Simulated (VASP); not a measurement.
# Co (P6_3/mmc) in VASP: single point with BLYP

Aim: the single point of Co with BLYP.

Program: VASP 6.6.1. These are calculated values, not measurements. Logs are shortened: lines on timing, memory, paths and dates and some standing lists are left out, and cuts for length are marked.

## 1. The cell of the first run

The structure is hexagonal, space group P6_3/mmc (No. 194). The conventional cell has a = 2.533 Å, b = 2.533 Å, c = 4.083 Å, α = 90.00°, β = 90.00°, γ = 120.00°. Co (site symmetry -6m2) has 12 Co at 2.51 to 2.53 Å within 3.3 Å.

## 2. Single point, BLYP, collinear spin, ferromagnetic start

INCAR reads:

```
SYSTEM = Co
PREC = Accurate
ENCUT = 600
EDIFF = 1E-6
ISMEAR = -1
SIGMA = 0.1
LREAL = .FALSE.
LASPH = .TRUE.
NELM = 200
ALGO = Normal
ISIF = 2
LWAVE = .FALSE.
LCHARG = .TRUE.
ISPIN = 2
MAGMOM = 1.677 1.677
LORBIT = 11
LMAXMIX = 4
GGA = B5
ALDAX = 1.0
AGGAX = 1.0
AGGAC = 1.0
ALDAC = 0.0
LELF = .TRUE.
LVHAR = .TRUE.
NBANDS = 20
GGA_COMPAT = .FALSE.
```

KPOINTS reads:

```
Automatic mesh
0
G
  7 7 4
  0 0 0
```

POSCAR reads:

```
Co
1.0
    2.5325630076      0.0000000000      0.0000000000
   -1.2662815038      2.1932639013      0.0000000000
    0.0000000000      0.0000000000      4.0831687862
Co
2
Direct
    0.3333333333      0.6666666667      0.2500000000
    0.6666666667      0.3333333333      0.7500000000
```

Potentials or basis: VASP PAW PBE potentials, release 64 (Co).

Command:

```console
$ cat potpaw_PBE.64/Co/POTCAR > POTCAR
$ mpirun -np 1 vasp_std > vasp.out
```

OUTCAR:

```text
SYSTEM = Co
   PREC = Accurate
   ENCUT = 600
   EDIFF = 1E-6
   ISMEAR = -1
   LREAL = .FALSE.
   LASPH = .TRUE.
   NELM = 200
   ISIF = 2
   ISPIN = 2
   LORBIT = 11
   GGA = B5

 ion  position               nearest neighbor table
   1  0.333  0.667  0.250-   2 2.51   2 2.51   2 2.51   2 2.51   2 2.51   2 2.51
   2  0.667  0.333  0.750-   1 2.51   1 2.51   1 2.51   1 2.51   1 2.51   1 2.51

  LATTYP: Found a hexagonal cell.
 ALAT       =     2.5325630076
 C/A-ratio  =     1.6122674042

  Lattice vectors:

 A1 = (   2.5325630076,   0.0000000000,   0.0000000000)
 A2 = (  -1.2662815038,   2.1932639013,   0.0000000000)
 A3 = (   0.0000000000,   0.0000000000,   4.0831687862)

Analysis of symmetry for initial positions (statically):
=====================================================================
 Subroutine PRICEL returns:
 Original cell was already a primitive cell.

 Routine SETGRP: Setting up the symmetry group for a
 hexagonal supercell.

 Subroutine GETGRP returns: Found 24 space group operations
 (whereof 12 operations were pure point group operations)
 out of a pool of 24 trial point group operations.

The static configuration has the point symmetry D_3d.
 The point group associated with its full space group is D_6h.

Analysis of symmetry for dynamics (positions and initial velocities):
=====================================================================
 Subroutine PRICEL returns:
 Original cell was already a primitive cell.

 Routine SETGRP: Setting up the symmetry group for a
 hexagonal supercell.

 Subroutine GETGRP returns: Found 24 space group operations
 (whereof 12 operations were pure point group operations)
 out of a pool of 24 trial point group operations.

The dynamic configuration has the point symmetry D_3d.
 The point group associated with its full space group is D_6h.

Analysis of structural, dynamic, and magnetic symmetry:
=====================================================================
 Subroutine PRICEL returns:
 Original cell was already a primitive cell.

 Routine SETGRP: Setting up the symmetry group for a
 hexagonal supercell.

 Subroutine GETGRP returns: Found 24 space group operations
 (whereof 12 operations were pure point group operations)
 out of a pool of 24 trial point group operations.

The overall configuration has the point symmetry D_3d.
 The point group associated with its full space group is D_6h.

 Subroutine INISYM returns: Found 24 space group operations
 (whereof 12 operations are pure point group operations),
 and found     1 'primitive' translations

----------------------------------------------------------------------------------------

                                     Primitive cell

  volume of cell :      22.6803

  direct lattice vectors                    reciprocal lattice vectors
     2.532563008  0.000000000  0.000000000     0.394856909  0.227970742  0.000000000
    -1.266281504  2.193263901  0.000000000     0.000000000  0.455941485  0.000000000
     0.000000000  0.000000000  4.083168786     0.000000000  0.000000000  0.244907828

  length of vectors
     2.532563008  2.532563008  4.083168786     0.455941485  0.455941485  0.244907828

  position of ions in fractional coordinates (direct lattice)
     0.333333333  0.666666667  0.250000000
     0.666666667  0.333333333  0.750000000

  ion indices of the primitive-cell ions
   primitive index   ion index
                 1           1
                 2           2

----------------------------------------------------------------------------------------

 KPOINTS: Automatic mesh

Automatic generation of k-mesh.
 Grid dimensions read from file:
 generate k-points for:    7    7    4

 Generating k-lattice:

  Cartesian coordinates                     Fractional coordinates (reciprocal lattice)
     0.056408130  0.032567249  0.000000000     0.142857143  0.000000000  0.000000000
     0.000000000  0.065134498  0.000000000     0.000000000  0.142857143  0.000000000
     0.000000000  0.000000000  0.061226957     0.000000000  0.000000000  0.250000000

  Length of vectors
     0.065134498  0.065134498  0.061226957

  Shift w.r.t. Gamma in fractional coordinates (k-lattice)
     0.000000000  0.000000000  0.000000000

 Subroutine IBZKPT returns following result:
 ===========================================

 Found     24 irreducible k-points:

 Following reciprocal coordinates:
            Coordinates               Weight
  0.000000  0.000000  0.000000      1.000000
  0.142857  0.000000  0.000000      6.000000
  0.285714  0.000000  0.000000      6.000000
  0.428571  0.000000  0.000000      6.000000
  0.142857  0.142857  0.000000      6.000000
  0.285714  0.142857  0.000000     12.000000
[... 16 lines left out ...]
  0.428571  0.142857  0.500000      6.000000
  0.285714  0.285714  0.500000      6.000000
   k-points           NKPTS =     24   k-points in BZ     NKDIM =     24   number of bands    NBANDS=     20
   number of dos      NEDOS =    301   number of ions     NIONS =      2
   total plane-waves  NPLWV =  14400
   dimension x,y,z NGX =    20 NGY =   20 NGZ =   36
   dimension x,y,z NGXF=    40 NGYF=   40 NGZF=   72
   ions per type =               2
   NGX,Y,Z   is equivalent  to a cutoff of  13.13, 13.13, 14.66 a.u.
   NGXF,Y,Z  is equivalent  to a cutoff of  26.26, 26.26, 29.31 a.u.
 SYSTEM =  Co
   PREC   = accura    normal or accurate (medium, high low for compatibility)
   ISTART =      0    job   : 0-new  1-cont  2-samecut
   ICHARG =      2    charge: 1-file 2-atom 10-const
   ISPIN  =      2    spin polarized calculation?
   LNONCOLLINEAR =      F non collinear calculations
   LSORBIT =      F    spin-orbit coupling
   LASPH  =      T    aspherical Exc in radial PAW
   ENCUT  =  600.0 eV  44.10 Ry    6.64 a.u.   5.06  5.06  8.16*2*pi/ulx,y,z
   NELM   =    200;   NELMIN=  2; NELMDL= -5     # of ELM steps
   EDIFF  = 0.1E-05   stopping-criterion for ELM
   LREAL  =      F    real-space projection
   EDIFFG = 0.1E-04   stopping-criterion for IOM
   NSW    =      0    number of steps for IOM
   IBRION =     -1    ionic relax: 0-MD 1-quasi-New 2-CG
   NFREE  =      0    steps in history (QN), initial steepest desc. (CG)
   ISIF   =      2    stress and relaxation
   ISYM   =      2    0-nonsym 1-usesym 2-fastsym
   POTIM  = 0.5000    time-step for ionic-motion
   TEBEG  =    0.0;   TEEND  =   0.0 temperature during run
   PSTRESS=    0.0 pullay stress
   NELECT =      18.0000    total number of electrons
   NUPDOWN=      -1.0000    fix difference up-down
   EMIN   =  10.00;   EMAX   =-10.00  energy-range for DOS
   EFERMI =   0.00;   METHOD = LEGACY
   ISMEAR =    -1;   SIGMA  =   0.10  broadening in eV -4-tet -1-fermi 0-gaus
   EFERMI_NEDOS =   21; number of points for ismear=-14 and -15
   IALGO  =     38    algorithm
   IMIX   =      4    mixing-type and parameters
     AMIX     =   0.40;   BMIX     =  1.00
     AMIX_MAG =   1.60;   BMIX_MAG =  1.00
  volume/ion in A,a.u.               =      11.34        76.53
  Fermi-wavevector in a.u.,A,eV,Ry     =   1.515710  2.864277 31.257717  2.297377
  Thomas-Fermi vector in A             =   2.625197
   LORBIT       =     11    0 simple, 1 ext, 2 COOP (PROOUT), +10 PAW based schemes
   GGA     = B5    functional components
   LHFCALC =     F    Hartree Fock is set to
   AEXX    =    0.0000 exact exchange contribution
   IVDW    =     0    specifies the selected vdW correction
   LEPSILON=     F    determine dielectric tensor
   LRPA    =     F    only Hartree local field effects (RPA)
 spin polarized calculation
  energy-cutoff  :      600.00
  volume of cell :       22.68
 maximum number of plane-waves:       766
   NGX = 11   NGY = 11   NGZ = 17

 number of electron      18.0000000 magnetization       3.2022402

 Free energy of the ion-electron system (eV)
  ---------------------------------------------------
  ext. energy  EPLUGINS =         0.00000000
  ---------------------------------------------------
  free energy    TOTEN  =       -12.13125487 eV

  energy without entropy =      -12.05736813  energy(sigma->0) =      -12.09431150

 E-fermi :  10.1380     XC(G=0): -12.5502

 val. band max:       10.0700283523   @ k =   0.2857   0.1429   0.0000
 cond. band min:      10.1641094795   @ k =   0.4286   0.0000   0.2500
 fundamental gap:      0.0940811272
 Fermi energy:        10.1379867547

 spin component 1

 k-point     1 :       0.0000    0.0000    0.0000
  band No.  band energies     occupation
      1       1.6006      1.00000
      2       5.2480      1.00000
      3       7.6216      1.00000
      4       7.6280      1.00000
      5       7.6280      1.00000
      6       7.9196      1.00000
[... 12 lines left out ...]
     19      35.3426      0.00000
     20      35.3894      0.00000

 k-point     2 :       0.1429    0.0000    0.0000
  band No.  band energies     occupation
      1       2.2798      1.00000
      2       5.6207      1.00000
      3       7.2333      1.00000
      4       7.7085      1.00000
      5       7.7603      1.00000
      6       7.9312      1.00000
[... 12 lines left out ...]
     19      36.1020      0.00000
     20      38.0438      0.00000
[... 464 lines left out ...]
      2       5.7066      1.00000
      3       6.7153      1.00000
      4       6.7153      1.00000
      5       7.9036      1.00000
      6       7.9036      1.00000
[... 12 lines left out ...]
     19      34.2416      0.00000
     20      34.2416      0.00000

 k-point    24 :       0.2857    0.2857    0.5000
  band No.  band energies     occupation
      1       6.1869      1.00000
      2       6.1869      1.00000
      3       6.8624      1.00000
      4       6.8624      1.00000
      5       7.3541      1.00000
      6       7.3541      1.00000
[... 12 lines left out ...]
     19      34.9641      0.00000
     20      34.9641      0.00000
 Fermi energy:        10.1379867547

 spin component 2

 k-point     1 :       0.0000    0.0000    0.0000
  band No.  band energies     occupation
      1       1.6480      1.00000
      2       6.1875      1.00000
      3       9.2005      0.99992
      4       9.2013      0.99991
      5       9.2013      0.99991
      6       9.5415      0.99744
[... 12 lines left out ...]
     19      35.6862      0.00000
     20      35.6862      0.00000

 k-point     2 :       0.1429    0.0000    0.0000
  band No.  band energies     occupation
      1       2.3319      1.00000
      2       6.6204      1.00000
      3       8.7212      1.00000
      4       8.8716      1.00000
      5       9.3366      0.99967
      6       9.5359      0.99758
[... 12 lines left out ...]
     19      36.1942      0.00000
     20      38.4196      0.00000
[... 465 lines left out ...]
      3       8.0703      1.00000
      4       8.0703      1.00000
      5       9.2209      0.99990
      6       9.2209      0.99990
[... 12 lines left out ...]
     19      34.5395      0.00000
     20      34.5395      0.00000

 k-point    24 :       0.2857    0.2857    0.5000
  band No.  band energies     occupation
      1       7.3088      1.00000
      2       7.3088      1.00000
      3       8.1347      1.00000
      4       8.1347      1.00000
      5       8.5597      1.00000
      6       8.5597      1.00000
[... 12 lines left out ...]
     19      35.1643      0.00000
     20      35.1643      0.00000

------------------------ aborting loop because EDIFF is reached ----------------------------------------

  FORCE on cell =-STRESS in cart. coord.  units (eV):
  Direction    XX          YY          ZZ          XY          YZ          ZX
  --------------------------------------------------------------------------------------
  -------------------------------------------------------------------------------------
  Total        0.0593229      0.0593229     -0.0467107      0.0000000      0.0000000      0.0000000
  in kB        4.1906802      4.1906802     -3.2997300      0.0000000      0.0000000      0.0000000
  external PRESSURE =       1.6938768 kB  Pullay stress =       0.0000000 kB

 VOLUME and BASIS-vectors are now :
 -----------------------------------------------------------------------------
  energy-cutoff  :      600.00
  volume of cell :       22.68
      direct lattice vectors                 reciprocal lattice vectors
     2.532563008  0.000000000  0.000000000     0.394856909  0.227970742  0.000000000
    -1.266281504  2.193263901  0.000000000     0.000000000  0.455941485  0.000000000
     0.000000000  0.000000000  4.083168786     0.000000000  0.000000000  0.244907828

 POSITION                                       TOTAL-FORCE (eV/Angst)
 -----------------------------------------------------------------------------------
     -0.00000      1.46218      1.02079         0.000000     -0.000000      0.000000
      1.26628      0.73109      3.06238        -0.000000      0.000000      0.000000
 -----------------------------------------------------------------------------------
    total drift:                               -0.000000      0.000000     -0.000000

  FREE ENERGIE OF THE ION-ELECTRON SYSTEM (eV)
  ---------------------------------------------------
  free  energy   TOTEN  =       -12.1312548701 eV

  energy  without entropy=      -12.0573681341  energy(sigma->0) =      -12.09431150

 total charge

# of ion       s       p       d       tot
------------------------------------------
    1        0.468   0.463   7.292   8.223
    2        0.468   0.463   7.292   8.223
--------------------------------------------------
tot          0.936   0.927  14.584  16.446

 magnetization (x)

# of ion       s       p       d       tot
------------------------------------------
    1       -0.013  -0.041   1.674   1.620
    2       -0.013  -0.041   1.674   1.620
--------------------------------------------------
tot         -0.026  -0.082   3.349   3.241
```

Run time: 54 s. Hardware: 1 thread of Intel Xeon 8481C, shared host; peak memory 0.16 GiB.

Results:

```yaml
Free_energy: -12.1313 eV
Pressure: 0.2 GPa
Net_moment: 3.20 μB per cell
Site_moments: Co +1.62 μB
Valence_electrons_inside_the_program's_atomic_spheres: Co 8.22
```

Caveat: the k points lie up to 0.41 Å⁻¹ apart; the PAW data sets were made with another functional, which shifts forces and pressure a little.
